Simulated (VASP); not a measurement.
Wanted: the native input for a VASP 6.6.1 run.

| Property | Result |
| --- | --- |
| Task | single point |
| Functional | PBE |
| Dispersion | D3(BJ) |
| Potentials or basis | VASP PAW PBE potentials, release 64 (F, H) |
| Cutoff | 520 eV |
| k mesh | 3 × 3 × 1 |
| Occupations | gaussian, width 0.1 eV |
| Spin | no spin polarisation |
| Dipole correction | yes |
| Further INCAR settings | ALGO = Normal; EDIFF = 1e-06; NBANDS = 11 |

The structure of FH lies in POSCAR:

```
HF
1.0
    8.1558973628      0.0000000000      0.0000000000
    0.0000000000      8.1558973628      0.0000000000
    0.0000000000      0.0000000000     24.1169230221
F H
1 1
Direct
   -0.2484464417      0.1077403304      0.6478026831
   -0.2483588059      0.2168503767      0.6290844044
```

These files were run (other wordings do the same):

INCAR

```
  PREC = Accurate
  ENCUT = 520
  EDIFF = 1E-6
  ISMEAR = 0
  SIGMA = 0.1
  LREAL = F
  LASPH = T
  NELM = 100
  ALGO = Normal
  ISIF = 2
  LWAVE = F
  LCHARG = F
  LDIPOL = T
  IDIPOL = 3
  DIPOL = 0.5 0.5 0.638
  GGA = PE
  IVDW = 12
  NBANDS = 11
```

KPOINTS

```
Automatic mesh
0
Gamma
  3 3 1
```

Potentials or basis: VASP PAW PBE potentials, release 64 (F, H).

Run with:

```console
$ cat potpaw_PBE.64/F/POTCAR potpaw_PBE.64/H/POTCAR > POTCAR
$ mpirun -np 1 vasp_std > vasp.out
```

It gave:

* Largest force: 2.690 eV/Å
* Gap between the frontier levels: 8.00 eV
* Dispersion energy per atom: -0.002 eV

Wall time 120 s on 1 thread of Intel(R) Xeon(R) 6975P-C (Granite Rapids) (shared host), peak memory 1.3 GiB.
